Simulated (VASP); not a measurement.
# SnSe: single point with r2SCAN

The system is SnSe, a slab with vacuum.

```xyz
4
Lattice="4.2853 0.0000 0.0000 0.0000 4.2853 0.0000 0.0000 0.0000 10.9907" Properties=species:S:1:pos:R:3 pbc="T T T"
Sn    2.1427    0.0000    4.1536
Sn    0.0000    2.1427    6.9621
Se    2.1427    0.0000    6.7707
Se    0.0000    2.1427    4.2200
```

This cell differs from its parent crystal: all Sn atoms moved +0.062 Å, as atom 1 towards its neighbour atom 3 (Se) at 2.680 Å.

```
Program             : VASP 6.6.1
Task                : single point
Functional          : r2SCAN
Potentials or basis : VASP PAW PBE potentials, release 64 (Sn_d, Se)
Cutoff              : 520 eV
k mesh              : 6 × 6 × 4
Occupations         : gaussian, width 0.05 eV
Spin                : no spin polarisation
```

```json
{
  "Largest force": "0.514 eV/Å",
  "Band gap on the k mesh": "1.69 eV (least direct gap 1.70 eV)"
}
```

Forces in eV/Å, atoms in the order of the input:
```
Sn   0.000  0.000 -0.514
Sn   0.000  0.000 -0.389
Se   0.000  0.000  0.496
Se   0.000  0.000  0.407
```

Levels at points of the mesh, in eV from the valence-band top:
```
           k point  band 17  band 18  band 19  band 20  band 21  band 22  band 23  band 24
(0.00, 0.00, 0.00)    -3.24    -1.86    -1.86    -0.36     1.83     4.14     4.16     4.68
(0.50, 0.00, 0.00)    -1.81    -1.58    -0.40     0.00     1.70     1.86     2.16     2.36
(0.50, 0.50, 0.00)    -3.37    -3.37    -1.85    -1.81     3.70     4.22     4.91     4.91
(0.00, 0.00, 0.50)    -3.24    -1.86    -1.86    -0.36     1.69     4.16     4.68     4.68
(0.50, 0.00, 0.50)    -1.81    -1.58    -0.40     0.00     1.70     1.86     2.16     2.36
(0.50, 0.50, 0.50)    -3.37    -3.37    -1.85    -1.81     3.67     4.18     4.93     4.93
```

Run time: 5.8 min on 1 thread of Intel(R) Xeon(R) Platinum 8559C (Emerald Rapids), with other jobs on the host, peak memory 0.4 GiB.

Caveat: the cell differs from its parent crystal (all Sn atoms moved +0.062 Å, as atom 1 towards its neighbour atom 3 (Se) at 2.680 Å); there is no dipole correction, which matters where the two faces differ; the PAW data sets were made with another functional, which shifts forces and pressure a little; spin-orbit coupling is left out, which moves the levels of the heavy elements.
